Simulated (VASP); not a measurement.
# Ti3SiN3 in VASP: further runs

Runs on Ti3SiN3. Level: PBE. Tasks: single point, relaxation of the atoms.

All numbers are computed with VASP 6.6.1; they aren't measurements. Logs are shortened: lines on timing, memory, paths and dates and some standing lists are left out, and cuts for length are marked.

## (1) The cell of the first run

The cell holds a slab with vacuum, 7 atoms: a = 3.003 Å, b = 3.003 Å, c = 21.554 Å, α = 90.00°, β = 90.00°, γ = 120.00°.

## (2) Single point, PBE

File INCAR:

```
ALGO     = Normal         # electronic algorithm
DIPOL    = 0.5 0.5 0.362
EDIFF    = 1E-6           # SCF threshold, eV
ENCUT    = 520            # plane-wave cutoff, eV
GGA      = PE             # functional
IDIPOL   = 3            
ISIF     = 2              # what is computed and relaxed
ISMEAR   = 0              # smearing method
LASPH    = True           # aspherical terms in the spheres
LCHARG   = True           # write CHGCAR
LDIPOL   = True         
LELF     = True           # ELF
LREAL    = False          # projectors in reciprocal space
LVACPOTAV= True         
LVHAR    = True         
LWAVE    = False          # write WAVECAR
NBANDS   = 36             # bands
NELM     = 80             # most SCF steps
PREC     = Accurate       # precision mode
SIGMA    = 0.1            # smearing width, eV
```

File KPOINTS:

```
k-points
0
Gamma
  9 9 1
```

File POSCAR:

```
Ti3SiN3
1.0
    3.0028555065      0.0000000000      0.0000000000
   -1.5014277533      2.6005491526      0.0000000000
    0.0000000000      0.0000000000     21.5541471922
N Ti Si
3 3 1
Direct
    0.3333333333      0.6666666667      0.1855791354
    0.0000000000      0.0000000000      0.2993308525
    0.6666666667      0.3333333333      0.4147299352
    0.6666666667      0.3333333333      0.2424549940
    0.3333333333      0.6666666667      0.3575097830
    0.0000000000      0.0000000000      0.4664599858
    0.1666666667      0.6666666667      0.5699208337
```

Potentials or basis: VASP PAW PBE potentials, release 64 (N, Ti_sv, Si).

Command:

```sh
cat potpaw_PBE.64/N/POTCAR potpaw_PBE.64/Ti_sv/POTCAR potpaw_PBE.64/Si/POTCAR > POTCAR
mpirun -np 1 vasp_std > vasp.out
```

OUTCAR:

```text
EDIFF = 1E-6
   ENCUT = 520
   GGA = PE
   ISIF = 2
   ISMEAR = 0
   LASPH = True
   LREAL = False
   NELM = 80
   PREC = Accurate

 ion  position               nearest neighbor table
   1  0.333  0.667  0.186-   4 2.12   4 2.12   4 2.12
   2  0.000  0.000  0.299-   4 2.12   4 2.12   4 2.12   5 2.14   5 2.14   5 2.14
   3  0.667  0.333  0.415-   6 2.06   6 2.06   6 2.06   5 2.13   5 2.13   5 2.13
   4  0.667  0.333  0.242-   2 2.12   2 2.12   2 2.12   1 2.12   1 2.12   1 2.12
   5  0.333  0.667  0.358-   3 2.13   3 2.13   3 2.13   2 2.14   2 2.14   2 2.14   6 2.92   6 2.92
                             6 2.92
   6  0.000  0.000  0.466-   3 2.06   3 2.06   3 2.06   7 2.59   7 2.87   5 2.92   5 2.92   5 2.92

   7  0.167  0.667  0.570-   6 2.59   6 2.87

  LATTYP: Found a hexagonal cell.
 ALAT       =     3.0028555065
 C/A-ratio  =     7.1778835663

  Lattice vectors:

 A1 = (   3.0028555065,   0.0000000000,   0.0000000000)
 A2 = (  -1.5014277533,   2.6005491526,   0.0000000000)
 A3 = (   0.0000000000,   0.0000000000,  21.5541471922)

Analysis of symmetry for initial positions (statically):
=====================================================================
 Subroutine PRICEL returns:
 Original cell was already a primitive cell.

 Routine SETGRP: Setting up the symmetry group for a
 hexagonal supercell.

 Subroutine GETGRP returns: Found  1 space group operations
 (whereof  1 operations were pure point group operations)
 out of a pool of 24 trial point group operations.

The static configuration has the point symmetry C_1 .

Analysis of symmetry for dynamics (positions and initial velocities):
=====================================================================
 Subroutine PRICEL returns:
 Original cell was already a primitive cell.

 Routine SETGRP: Setting up the symmetry group for a
 hexagonal supercell.

 Subroutine GETGRP returns: Found  1 space group operations
 (whereof  1 operations were pure point group operations)
 out of a pool of 24 trial point group operations.

The dynamic configuration has the point symmetry C_1 .

 Subroutine INISYM returns: Found  1 space group operations
 (whereof  1 operations are pure point group operations),
 and found     1 'primitive' translations

[... 103 lines left out ...]
   NELM   =     80;   NELMIN=  2; NELMDL= -5     # of ELM steps
   EDIFF  = 0.1E-05   stopping-criterion for ELM
   LREAL  =      F    real-space projection
[... 7 lines left out ...]
   TEBEG  =    0.0;   TEEND  =   0.0 temperature during run
   PSTRESS=    0.0 pullay stress
   NELECT =      55.0000    total number of electrons
   NUPDOWN=      -1.0000    fix difference up-down
   EMIN   =  10.00;   EMAX   =-10.00  energy-range for DOS
   EFERMI =   0.00;   METHOD = LEGACY
   ISMEAR =     0;   SIGMA  =   0.10  broadening in eV -4-tet -1-fermi 0-gaus
   EFERMI_NEDOS =   21; number of points for ismear=-14 and -15
   IALGO  =     38    algorithm
   IMIX   =      4    mixing-type and parameters
     AMIX     =   0.40;   BMIX     =  1.00
     AMIX_MAG =   1.60;   BMIX_MAG =  1.00
  volume/ion in A,a.u.               =      24.05       162.27
  Fermi-wavevector in a.u.,A,eV,Ry     =   1.127593  2.130841 17.299337  1.271465
  Thomas-Fermi vector in A             =   2.264279
   LORBIT       =      0    0 simple, 1 ext, 2 COOP (PROOUT), +10 PAW based schemes
   GGA     = PE    functional components
   LHFCALC =     F    Hartree Fock is set to
   AEXX    =    0.0000 exact exchange contribution
   IVDW    =     0    specifies the selected vdW correction
   LEPSILON=     F    determine dielectric tensor
   LRPA    =     F    only Hartree local field effects (RPA)
 non-spin polarized calculation
 Gauss-broadening in eV      SIGMA  =   0.10
  energy-cutoff  :      520.00
  volume of cell :      168.32
 maximum number of plane-waves:      4581
   NGX = 11   NGY = 11   NGZ = 81

 dipolmoment           0.000000      0.000000      0.029180 electrons x Angstroem

 number of electron      55.0000013 magnetization

 dipolmoment           0.000000      0.000000     -0.120945 electrons x Angstroem

 Free energy of the ion-electron system (eV)
  ---------------------------------------------------
  ext. energy  EPLUGINS =         0.00000000
  ---------------------------------------------------
  free energy    TOTEN  =       -60.09193476 eV

  energy without entropy =      -60.07076413  energy(sigma->0) =      -60.08134945

 E-fermi :   0.5188     XC(G=0):  -6.4129

 val. band max:        0.5178726065   @ k =   0.1111   0.0000   0.0000
 cond. band min:       0.5250162442   @ k =  -0.2222   0.3333   0.0000
 fundamental gap:      0.0071436377
 Fermi energy:         0.5188390436

 k-point     1 :       0.0000    0.0000    0.0000
  band No.  band energies     occupation
      1     -57.1137      2.00000
      2     -56.5406      2.00000
      3     -56.0335      2.00000
      4     -33.5323      2.00000
      5     -33.1729      2.00000
      6     -33.1685      2.00000
[... 925 lines left out ...]
     35       3.3720      0.00000
     36       3.7901      0.00000

 [... further k-points ...]

------------------------ aborting loop because EDIFF is reached ----------------------------------------

  FORCE on cell =-STRESS in cart. coord.  units (eV):
  Direction    XX          YY          ZZ          XY          YZ          ZX
  --------------------------------------------------------------------------------------
  -------------------------------------------------------------------------------------
  Total       -2.8727062     -2.7859858     -3.0114514     -0.4626073     -0.6139626      1.0625503
  in kB      -27.3445924    -26.5191216    -28.6652738     -4.4034460     -5.8441608     10.1141582
  external PRESSURE =     -27.5096626 kB  Pullay stress =       0.0000000 kB

 VOLUME and BASIS-vectors are now :
 -----------------------------------------------------------------------------
  energy-cutoff  :      520.00
  volume of cell :      168.32
      direct lattice vectors                 reciprocal lattice vectors
     3.002855506  0.000000000  0.000000000     0.333016357  0.192267083  0.000000000
    -1.501427753  2.600549153  0.000000000     0.000000000  0.384534166  0.000000000
     0.000000000  0.000000000 21.554147192     0.000000000  0.000000000  0.046394784

 POSITION                                       TOTAL-FORCE (eV/Angst)
 -----------------------------------------------------------------------------------
     -0.00000      1.73370      4.00000         0.007686      0.000322      4.258105
      0.00000      0.00000      6.45182        -0.002561      0.004034      1.343601
      1.50143      0.86685      8.93915        -0.193572      0.058016     -0.235959
      1.50143      0.86685      5.22591        -0.001898      0.002380     -5.535458
     -0.00000      1.73370      7.70582         0.007689     -0.024809     -0.285842
      0.00000      0.00000     10.05415        -0.217757      0.219904      0.455930
     -0.50048      1.73370     12.28416         0.400413     -0.259846     -0.000377
 -----------------------------------------------------------------------------------
    total drift:                               -0.000014      0.000034     -0.000201

  FREE ENERGIE OF THE ION-ELECTRON SYSTEM (eV)
  ---------------------------------------------------
  free  energy   TOTEN  =       -60.0919347624 eV

  energy  without entropy=      -60.0707641342  energy(sigma->0) =      -60.08134945

 vacuum level on the upper side and lower side of the slab         5.956         8.761
```

Wall time 6.1 min (1 thread of AMD EPYC 9R45 (Zen 5), shared host); peak memory 0.39 GiB.

What came out:

```
Free energy            : -60.0919 eV
Largest force          : 5.535 eV/Å
Band gap on the k mesh : zero (an odd number of electrons rules out a gap without spin polarisation)
```

Forces in eV/Å, atoms in the order of the input:
```
N    0.008  0.000  4.258
N   -0.003  0.004  1.344
N   -0.194  0.058 -0.236
Ti  -0.002  0.002 -5.535
Ti   0.008 -0.025 -0.286
Ti  -0.218  0.220  0.456
Si   0.400 -0.260  0.000
```

Caveat: an odd number of electrons without spin polarisation forces a metal; a magnetic or distorted state may lie lower.

## (3) Single point, PBE

File INCAR:

```
SYSTEM = Ti3SiN3
  PREC = Accurate
  ENCUT = 520
  EDIFF = 1E-7
  ISMEAR = 0
  SIGMA = 0.1
  LREAL = .False.
  LASPH = .True.
  NELM = 100
  ALGO = Normal
  ISIF = 2
  LWAVE = .False.
  LCHARG = .False.
  LDIPOL = .True.
  IDIPOL = 3
  DIPOL = 0.5 0.5 0.362
  GGA = PE
  NBANDS = 36
```

File KPOINTS:

```
Automatic mesh
0
Gamma
  9 9 1
  0 0 0
```

Edit POSCAR of step 2 so:

```diff
@@ -14,2 +14,2 @@
     0.0000000000      0.0000000000      0.4664599858
-    0.1666666667      0.6666666667      0.5699208337
+    0.5000000000      0.3333333333      0.5713245151
```

Potentials or basis: VASP PAW PBE potentials, release 64 (N, Ti_sv, Si).

Command:

```sh
cat potpaw_PBE.64/N/POTCAR potpaw_PBE.64/Ti_sv/POTCAR potpaw_PBE.64/Si/POTCAR > POTCAR
mpirun -np 1 vasp_std > vasp.out
```

Run time: 6.3 min. Hardware: 1 thread of AMD EPYC 9R45 (Zen 5), shared host; peak memory 0.4 GiB.

The run converged. Its results:

| Quantity | Value |
| --- | --- |
| Free energy | -59.9953 eV |
| Largest force | 5.520 eV/Å |
| Band gap on the k mesh | zero (an odd number of electrons rules out a gap without spin polarisation) |

Forces in eV/Å, atoms in the order of the input:
```
N   -0.006  0.000  4.244
N   -0.010 -0.002  1.336
N    0.029 -0.069 -0.388
Ti  -0.002  0.002 -5.520
Ti   0.039 -0.002 -0.278
Ti  -0.204 -0.206  0.602
Si   0.153  0.278  0.003
```

Levels at points of the mesh, in eV from the Fermi level:
| k point | band 25 | band 26 | band 27 | band 28 | band 29 | band 30 | band 31 | band 32 |
| --- | --- | --- | --- | --- | --- | --- | --- | --- |
| (0.00, 0.00, 0.00) | -0.29 | -0.28 | 0.26 | 0.28 | 0.44 | 1.45 | 1.48 | 1.75 |

Caveat: an odd number of electrons without spin polarisation forces a metal; a magnetic or distorted state may lie lower.

## (4) Relaxation of the atoms, PBE

File INCAR:

```
SYSTEM = Ti3SiN3
  PREC = Accurate
  ENCUT = 520
  EDIFF = 1E-6
  ISMEAR = 0
  SIGMA = 0.1
  LREAL = .FALSE.
  LASPH = .TRUE.
  NELM = 100
  ALGO = Fast
  ISIF = 2
  LWAVE = .FALSE.
  LCHARG = .FALSE.
  LDIPOL = .TRUE.
  IDIPOL = 3
  DIPOL = 0.5 0.5 0.362
  GGA = PE
  IBRION = 2
  NSW = 36
  EDIFFG = -0.025
  KPAR = 4
```

File KPOINTS:

```
regular mesh
0
G
  9 9 1
  0 0 0
```

File POSCAR:

```
Ti3SiN3
1.0
    3.0028555065      0.0000000000      0.0000000000
   -1.5014277533      2.6005491526      0.0000000000
    0.0000000000      0.0000000000     21.5541471922
N Ti Si
3 3 1
Selective dynamics
Direct
    0.3333333333      0.6666666667      0.1855791354  F F F
    0.0000000000      0.0000000000      0.2993308525  F F F
    0.6666666667      0.3333333333      0.4147299352  F F F
    0.6666666667      0.3333333333      0.2424549940  F F F
    0.3333333333      0.6666666667      0.3575097830  F F F
    0.0000000000      0.0000000000      0.4664599858  F F F
    0.1666666667      0.6666666667      0.5682290438  F F T
```

Potentials or basis: VASP PAW PBE potentials, release 64 (N, Ti_sv, Si).

Command:

```sh
cat potpaw_PBE.64/N/POTCAR potpaw_PBE.64/Ti_sv/POTCAR potpaw_PBE.64/Si/POTCAR > POTCAR
mpirun -np 4 vasp_std > vasp.out
```

OUTCAR:

```text
SYSTEM = Ti3SiN3
   PREC = Accurate
   ENCUT = 520
   EDIFF = 1E-6
   ISMEAR = 0
   LREAL = .FALSE.
   LASPH = .TRUE.
   NELM = 100
   ISIF = 2
   GGA = PE
   IBRION = 2
   NSW = 36
   EDIFFG = -0.025

 ion  position               nearest neighbor table
   1  0.333  0.667  0.186-   4 2.12   4 2.12   4 2.12
   2  0.000  0.000  0.299-   4 2.12   4 2.12   4 2.12   5 2.14   5 2.14   5 2.14
   3  0.667  0.333  0.415-   6 2.06   6 2.06   6 2.06   5 2.13   5 2.13   5 2.13
   4  0.667  0.333  0.242-   2 2.12   2 2.12   2 2.12   1 2.12   1 2.12   1 2.12
   5  0.333  0.667  0.358-   3 2.13   3 2.13   3 2.13   2 2.14   2 2.14   2 2.14   6 2.92   6 2.92
                             6 2.92
   6  0.000  0.000  0.466-   3 2.06   3 2.06   3 2.06   7 2.56   7 2.84   5 2.92   5 2.92   5 2.92

   7  0.167  0.667  0.568-   6 2.56   6 2.84

[... 387 lines left out ...]

 E-fermi :   0.5189     XC(G=0):  -6.3989

 val. band max:        0.5178342212   @ k =   0.1111   0.0000   0.0000
 cond. band min:       0.5251234211   @ k =  -0.2222   0.3333   0.0000
 fundamental gap:      0.0072891999
 Fermi energy:         0.5189189054

 k-point     1 :       0.0000    0.0000    0.0000
  band No.  band energies     occupation
      1     -57.1137      2.00000
      2     -56.5406      2.00000
      3     -56.0338      2.00000
      4     -33.5323      2.00000
      5     -33.1729      2.00000
      6     -33.1685      2.00000
[... 853 lines left out ...]
     32       2.6209      0.00000
     33       2.8997      0.00000

 [... further k-points ...]

------------------------ aborting loop because EDIFF is reached ----------------------------------------

 vacuum level on the upper side and lower side of the slab       (xc-potential included)        -1.379         1.358

  FORCE on cell =-STRESS in cart. coord.  units (eV):
  Direction    XX          YY          ZZ          XY          YZ          ZX
  --------------------------------------------------------------------------------------
  -------------------------------------------------------------------------------------
  Total       -2.8747632     -2.7879021     -3.0100528     -0.4625897     -0.6139306      1.0622507
  in kB      -27.3641718    -26.5373623    -28.6519606     -4.4032791     -5.8438559     10.1113059
  external PRESSURE =     -27.5178316 kB  Pullay stress =       0.0000000 kB
[... 22 lines left out ...]
  FREE ENERGIE OF THE ION-ELECTRON SYSTEM (eV)
  ---------------------------------------------------
  free  energy   TOTEN  =       -60.0919327026 eV

  energy  without entropy=      -60.0707635222  energy(sigma->0) =      -60.08134811

 reached required accuracy - stopping structural energy minimisation

 vacuum level on the upper side and lower side of the slab         5.944         8.752
```

CONTCAR:

```text
Ti3SiN3
   1.00000000000000
     3.0028555065000000    0.0000000000000000    0.0000000000000000
    -1.5014277533000000    2.6005491526000002    0.0000000000000000
     0.0000000000000000    0.0000000000000000   21.5541471921999985
  N               Ti              Si
     3     3     1
Selective dynamics
Direct
     0.3333333332999970    0.6666666667000030    0.1855791353999976   F   F   F
     0.0000000000000000    0.0000000000000000    0.2993308524999989   F   F   F
     0.6666666667000030    0.3333333332999970    0.4147299352000005   F   F   F
     0.6666666667000030    0.3333333332999970    0.2424549939999991   F   F   F
     0.3333333332999970    0.6666666667000030    0.3575097829999976   F   F   F
     0.0000000000000000    0.0000000000000000    0.4664599858000003   F   F   F
     0.1666666667000030    0.6666666667000030    0.5699221803139716   F   F   T

  0.00000000E+00  0.00000000E+00  0.00000000E+00
  0.00000000E+00  0.00000000E+00  0.00000000E+00
  0.00000000E+00  0.00000000E+00  0.00000000E+00
  0.00000000E+00  0.00000000E+00  0.00000000E+00
  0.00000000E+00  0.00000000E+00  0.00000000E+00
  0.00000000E+00  0.00000000E+00  0.00000000E+00
  0.00000000E+00  0.00000000E+00  0.00000000E+00
```

Run time: 13 min. Hardware: 4 MPI ranks of Oxide Virtual Turin-like, shared host; peak memory 0.42 GiB.

Results:

- Free energy: -60.0919 eV
- Energy gained by relaxing: 0.5 meV/atom
- Ionic steps: 5
- Band gap on the k mesh: zero (an odd number of electrons rules out a gap without spin polarisation)

The path:
| step | energy change (eV) | largest force on free atoms (eV/Å) | pressure (GPa) |
| --- | --- | --- | --- |
| 1 | 0.0000 | 0.1910 | -2.54 |
| 2 | -0.0015 | 0.1402 | -2.59 |
| 3 | -0.0032 | 0.0471 | -2.69 |
| 4 | -0.0018 | 0.1266 | -2.88 |
| 5 | -0.0034 | 0.0010 | -2.75 |

Final structure:
```xyz
7
Lattice="3.0029 0.0000 0.0000 -1.5014 2.6005 0.0000 0.0000 0.0000 21.5541" Properties=species:S:1:pos:R:3 pbc="T T T"
N     0.0000    1.7337    4.0000
N     0.0000    0.0000    6.4518
N     1.5014    0.8668    8.9391
Ti    1.5014    0.8668    5.2259
Ti    0.0000    1.7337    7.7058
Ti    0.0000    0.0000   10.0541
Si   -0.5005    1.7337   12.2842
```

Caveat: an odd number of electrons without spin polarisation forces a metal; a magnetic or distorted state may lie lower.

## (5) Overview

```csv
task,cell,atoms held fixed (from 0),atoms held along some axes (from 0),gap on the mesh (eV),largest force (eV/Å)
single point,"as given, atomic positions A",-,-,none,5.54
single point,"as given, atomic positions B",-,-,none,5.52
relaxation of the atoms,"atoms relaxed, atomic positions C","[0, 1, 2, 3, 4, 5]",atom 6 along a and b,none,-
```

Alike in all rows: level PBE; potentials or basis VASP PAW PBE potentials, release 64 (N, Ti_sv, Si); no spin polarisation; k mesh 9 × 9 × 1; cutoff (eV) 520; smearing gaussian 0.1 eV.

Caveats: an odd number of electrons without spin polarisation forces a metal; a magnetic or distorted state may lie lower.

Absolute energies hang on the potentials; compare differences alone.
